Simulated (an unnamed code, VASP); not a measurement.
# One calculation of HgTe, two programs

Contents of INCAR:

```
SYSTEM = HgTe
ALGO = Normal
EDIFF = 1E-7
ENCUT = 520
GGA = PS
ISIF = 2
ISMEAR = 0
LASPH = .TRUE.
LCHARG = .TRUE.
LELF = .TRUE.
LREAL = .FALSE.
LVHAR = .TRUE.
LWAVE = .FALSE.
NBANDS = 16
NELM = 60
PREC = Accurate
SIGMA = 0.15
```

The input KPOINTS:

```
k-points
0
G
  16 16 16
  0 0 0
```

File POSCAR:

```
HgTe
1.0
    0.0000000000      3.4186805378      3.0930919152
    3.4186805378      0.0000000000      3.0930919152
    3.4186805378      3.4186805378      0.0000000000
Hg Te
1 1
Direct
    0.0000000000      0.0000000000      0.0000000000
    0.7500000000      0.7500000000      0.7500000000
```

Input for the unnamed code:

```yaml
crystal:
  lattice:
    - [0.0, 3.4186805378, 3.0930919152]
    - [3.4186805378, 0.0, 3.0930919152]
    - [3.4186805378, 3.4186805378, 0.0]
  atoms:
    - { symbol: Hg, position: [0.0, 0.0, 0.0] }
    - { symbol: Te, position: [0.75, 0.75, 0.75] }
basis:
  ecutwfc: 420
kpoints:
  mp_grid: { grid: [16, 16, 16] }
hamiltonian:
  xc: pbesol
scf:
  occupations: { method: gaussian, width: 0.15 }
output:
  forces: true
  stress: true
  eigenvalues: true
  write_density: true
  write_potential: true
  elf: true
  volumetric_format: npy
```

Change from the starting cell: strain +0.050 along x and y, -0.050 along z, atoms carried along.

Alike in both runs: task single point; functional PBEsol; k mesh 16 × 16 × 16; occupations gaussian, width 0.15 eV; no spin polarisation.

|  | VASP | unnamed code |
| --- | --- | --- |
| version | VASP 6.6.1 | unnamed code |
| potentials or method | VASP PAW PBE potentials, release 64 (Hg, Te) | scalar-relativistic, plane waves, PAW |
| plane-wave cutoff (eV) | 520 | 420 |
| valence electrons in the cell | 18 | 36 |

VASP gave:

```
pressure (GPa)                                                : -1.8
traceless stress, the component that is largest in VASP (GPa) : 0.98
```

Problem. Which values does the unnamed code return?

Solution. Pressure (GPa): -1.9; traceless stress, the component that is largest in VASP (GPa): 0.98.

VASP's potentials were made for PBE, not for PBEsol. The functional is the same, so the differences come from potentials, cutoffs and numerics. VASP's potentials hold 18 valence electrons a cell and the unnamed code's 36, so a difference there can come from the potentials and not from the codes.

Neither program's run includes spin-orbit coupling.

Time and hardware:

- unnamed code: 44 s of wall time on 2 threads of an Intel Xeon at 2.7 GHz, started by `dft run input.yaml --threads 2 --pin off --max-ram 5120MiB --backend cpu --events-out ev --progress --plain --runs-dir out`.

Each run was timed once on a host shared with other jobs, which can slow it. A time includes anything else that the run computed. The unnamed code was a development build.
